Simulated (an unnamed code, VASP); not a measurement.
# CsPbCl3 in VASP and in the unnamed code

File INCAR:

```
  PREC = Accurate
  ENCUT = 520
  EDIFF = 1E-6
  ISMEAR = 0
  SIGMA = 0.01
  LREAL = False
  LASPH = True
  NELM = 100
  ALGO = Normal
  ISIF = 2
  LWAVE = False
  LCHARG = False
  GGA = PE
  NBANDS = 30
```

The input KPOINTS:

```
Automatic mesh
0
Gamma
  4 4 4
```

The input POSCAR:

```
CsPbCl3
1.0
    5.8456168454      0.0000000000      0.0000000000
    0.0000000000      5.8456168454      0.0000000000
    0.0000000000      0.0000000000      5.8456168454
Cs Pb Cl
1 1 3
Direct
    0.0000000000      0.0000000000      0.0000000000
    0.5000000000      0.5000000000      0.5000000000
    0.5000000000      0.5000000000      0.0000000000
    0.5000000000      0.0000000000      0.5000000000
    0.0000000000      0.5000000000      0.5000000000
```

Input for the unnamed code:

```yaml
crystal:
  lattice:
    - [5.8456168454, 0.0, 0.0]
    - [0.0, 5.8456168454, 0.0]
    - [0.0, 0.0, 5.8456168454]
  atoms:
    - { symbol: Cs, position: [0.0, 0.0, 0.0] }
    - { symbol: Pb, position: [0.5, 0.5, 0.5] }
    - { symbol: Cl, position: [0.5, 0.5, 0.0] }
    - { symbol: Cl, position: [0.5, 0.0, 0.5] }
    - { symbol: Cl, position: [0.0, 0.5, 0.5] }
kpoints:
  mp_grid: { grid: [4, 4, 4] }
hamiltonian:
  xc: pbe
scf:
  occupations: { method: fixed }
  n_extra_bands: 5
output:
  forces: true
  stress: true
  eigenvalues: true
```

Alike in both runs: task single point; functional PBE; k mesh 4 × 4 × 4; no spin polarisation.

```csv
,VASP,unnamed code
version,VASP 6.6.1,unnamed code
potentials or method,"VASP PAW PBE potentials, release 64 (Cs_sv, Pb_d, Cl)","plane waves, PAW"
plane-wave cutoff (eV),520,420
occupations,"gaussian, width 0.01 eV",fixed
valence electrons in the cell,44,44
```

```tsv
	VASP	unnamed code	unnamed code less VASP
gap on the k mesh at the Fermi level (eV)	2.40	2.39	-0.007
pressure (GPa)	-1.1	-1.0	+0.05
```

Spin-orbit coupling is off throughout.

How long it took:

- unnamed code: 1.5 s of wall time on 2 threads of an Intel Xeon Platinum 8375C (Ice Lake), started by `dft run input.yaml --threads 2 --pin off --max-ram 3686MiB --backend cpu --events-out ev --progress --plain --runs-dir out`.

Each time is that of a single run on a shared host, so it is rough. A run may also have computed things that aren't shown. The unnamed code was a development build.
